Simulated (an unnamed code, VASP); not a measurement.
**One calculation of MgSe, two programs**

Contents of INCAR:

```
SYSTEM = MgSe
PREC = Accurate
ENCUT = 600
EDIFF = 1E-6
ISMEAR = 0
SIGMA = 0.1
LREAL = .False.
LASPH = .True.
NELM = 120
ALGO = Normal
ISIF = 2
LWAVE = .False.
LCHARG = .False.
GGA = PE
NBANDS = 11
GGA_COMPAT = .False.
```

The input KPOINTS:

```
regular mesh
0
Gamma
  6 6 6
  0 0 0
```

POSCAR

```
MgSe
1.0
    0.0000000000      2.7554777053      2.7554777053
    2.7554777053      0.0000000000      2.7554777053
    2.7554777053      2.7554777053      0.0000000000
Mg Se
1 1
Direct
    0.5000000000      0.5000000000      0.5000000000
    0.0000000000      0.0000000000      0.0000000000
```

Input for the unnamed code:

```yaml
crystal:
  lattice:
    - [0.0, 2.7554777006, 2.7554777006]
    - [2.7554777006, 0.0, 2.7554777006]
    - [2.7554777006, 2.7554777006, 0.0]
  atoms:
    - { symbol: Mg, position: [0.5, 0.5, 0.5] }
    - { symbol: Se, position: [0.0, 0.0, 0.0] }
basis:
  ecutwfc: 420
kpoints:
  mp_grid: { grid: [6, 6, 6] }
hamiltonian:
  xc: pbe
scf:
  occupations: { method: gaussian, width: 0.1 }
  lower_state_search: "off"
output:
  forces: true
  stress: true
  eigenvalues: true
```

Change from the starting cell: species swapped into the GeAs type (I4mm, No. 107).

Alike in both runs: task single point; functional PBE; k mesh 6 × 6 × 6; occupations gaussian, width 0.1 eV; no spin polarisation.

|  | VASP | unnamed code |
| --- | --- | --- |
| version | VASP 6.6.1 | unnamed code |
| potentials or method | VASP PAW PBE potentials, release 64 (Mg, Se), cutoff 600 eV | scalar-relativistic, plane waves, PAW |
| valence electrons in the cell | 8 | 26 |

```tsv
	VASP	unnamed code	unnamed code less VASP
gap on the k mesh at the Fermi level (eV)	1.74	1.77	+0.023
least direct gap on the mesh (eV)	2.38	2.39	+0.011
pressure (GPa)	-0.2	-0.1	+0.12
```

VASP's potentials hold 8 valence electrons a cell and the unnamed code's 26, so a difference there can come from the potentials and not from the codes.

How long it took:

|  | unnamed code | VASP |
| --- | --- | --- |
| wall time | 0.5 s | not given |
| run on | 1 thread | 1 core |
| processor | AMD EPYC 9R45 (Zen 5) | Intel Xeon Platinum 8559C (Emerald Rapids) |
| launch command | `dft run input.yaml --threads 1 --pin off --max-ram 2560MiB --backend cpu --events-out ev --progress --plain --runs-dir out` | `mpirun -np 1 vasp_std > vasp.out` |

Each time is that of a single run on a host shared with other jobs, which can slow it. A run may also have computed things that aren't shown. The unnamed code was a development build. These times show the scale of the cost.
